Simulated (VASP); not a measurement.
A run of VASP 6.6.1:

INCAR

```
SYSTEM = Ge3P5
PREC = Accurate
ENCUT = 500
EDIFF = 1E-6
ISMEAR = 0
SIGMA = 0.2
LREAL = .False.
LASPH = .True.
NELM = 120
ALGO = Normal
ISIF = 2
LWAVE = .False.
LCHARG = .True.
GGA = PE
LELF = .True.
LVHAR = .True.
NBANDS = 44
GGA_COMPAT = .False.
```

Contents of KPOINTS:

```
regular mesh
0
Gamma
  3 3 4
  0 0 0
```

File POSCAR:

```
Ge3P5
1.0
    3.5083909125     -5.0212856379      0.0000000000
    3.5083909125      5.0212856379      0.0000000000
    0.0000000000      0.0000000000      3.7857948137
Ge P
3 5
Direct
    0.0000000000      0.0000000000      0.0000000000
    0.7469057588      0.2530942412      0.5000000000
    0.2530942412      0.7469057588      0.5000000000
    0.5000000000      0.5000000000      0.0000000000
    0.0000000000      0.5000000000      0.0000000000
    0.5000000000      0.0000000000      0.0000000000
    0.2617061675      0.2617061675      0.5000000000
    0.7382938325      0.7382938325      0.5000000000
```

Potentials or basis: VASP PAW PBE potentials, release 64 (Ge_d, P).

Command:

```bash
$ cat potpaw_PBE.64/Ge_d/POTCAR potpaw_PBE.64/P/POTCAR > POTCAR
$ mpirun -np 1 vasp_std > vasp.out
```

Hardware: 1 thread of Intel(R) Xeon(R) Processor (Emerald Rapids) (shared host).

Task: How long does it take, and how much memory?

Result: Run time: 76 s on 1 thread of Intel(R) Xeon(R) Processor (Emerald Rapids), on a shared host, peak memory 0.25 GiB. Counts: scf iterations 12, k points 12.
